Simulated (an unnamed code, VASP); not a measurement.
**One calculation of Sn3Cl2, two programs**

INCAR

```
  ALGO = Normal
  EDIFF = 1E-7
  EDIFFG = -0.04
  ENCUT = 600
  GGA = PE
  IBRION = 2
  ISIF = 3
  ISMEAR = 0
  LASPH = True
  LCHARG = False
  LREAL = False
  LWAVE = False
  NELM = 100
  NSW = 90
  PREC = Accurate
  SIGMA = 0.1
```

The input KPOINTS:

```
k-points
0
Gamma
  6 6 4
```

POSCAR

```
Sn3Cl2
1.0
    4.5400932355      0.0000000000      0.0000000000
   -2.2700466178      3.9318360775      0.0000000000
    0.0000000000      0.0000000000      7.0636475974
Sn Cl
3 2
Direct
    0.0000000000      0.0000000000      0.0000000000
    0.3333333333      0.6666666667      0.6450000000
    0.6666666667      0.3333333333      0.3550000000
    0.3333333333      0.6666666667      0.2450000000
    0.6666666667      0.3333333333      0.7550000000
```

Input for the unnamed code:

```yaml
crystal:
  lattice:
    - [4.5400932355, 0.0, 0.0]
    - [-2.2700466178, 3.9318360775, 0.0]
    - [0.0, 0.0, 7.0636475974]
  atoms:
    - { symbol: Sn, position: [0.0, 0.0, 0.0] }
    - { symbol: Sn, position: [0.3333333333, 0.6666666667, 0.645] }
    - { symbol: Sn, position: [0.6666666667, 0.3333333333, 0.355] }
    - { symbol: Cl, position: [0.3333333333, 0.6666666667, 0.245] }
    - { symbol: Cl, position: [0.6666666667, 0.3333333333, 0.755] }
basis:
  ecutwfc: 420
kpoints:
  mp_grid: { grid: [6, 6, 4] }
hamiltonian:
  xc: pbe
scf:
  occupations: { method: gaussian, width: 0.1 }
  lower_state_search: "off"
output:
  forces: true
  stress: true
  eigenvalues: true
relax:
  adjacent_minimum: "off"
  f_tol: 0.04
  max_steps: 70
  cell: { stress_tol: 0.4 }
```

Alike in both runs: task relaxation of cell and atoms; functional PBE; k mesh 6 × 6 × 4; occupations gaussian, width 0.1 eV; no spin polarisation.

|  | VASP | unnamed code |
| --- | --- | --- |
| version | VASP 6.6.1 | unnamed code |
| potentials or method | VASP PAW PBE potentials, release 64 (Sn_d, Cl) | scalar-relativistic, plane waves, PAW |
| plane-wave cutoff (eV) | 600 | 420 |
| valence electrons in the cell | 56 | 56 |

```tsv
	VASP	unnamed code	unnamed code less VASP
gap on the k mesh at the Fermi level, each at its own relaxed structure (eV)	none	none	-
relaxed volume (Å³/atom)	37.64	37.81	+0.167
relaxed length of the cell vector where the two differ most in proportion (Å)	4.516	4.526	+0.0097
```

A gap of «none» marks a metal or a gap that the smearing closes.

Noted on VASP's run: the volume moved by over 15 %.

Cost of the runs:

|  | unnamed code | VASP |
| --- | --- | --- |
| wall time | 134 s | not given |
| run on | 1 thread | 1 core |
| processor | Arm Neoverse V2 | Intel Xeon Platinum 8559C (Emerald Rapids) |
| launch command | `dft run input.yaml --threads 1 --pin off --max-ram 2560MiB --backend cpu --events-out ev --progress --plain --runs-dir out` | `mpirun -np 1 vasp_std > vasp.out` |

Each run was timed once on a host shared with other jobs, which can slow it. The unnamed code's time covers its whole relaxation, of 19 steps. The unnamed code was a development build. These times show the scale of the cost.
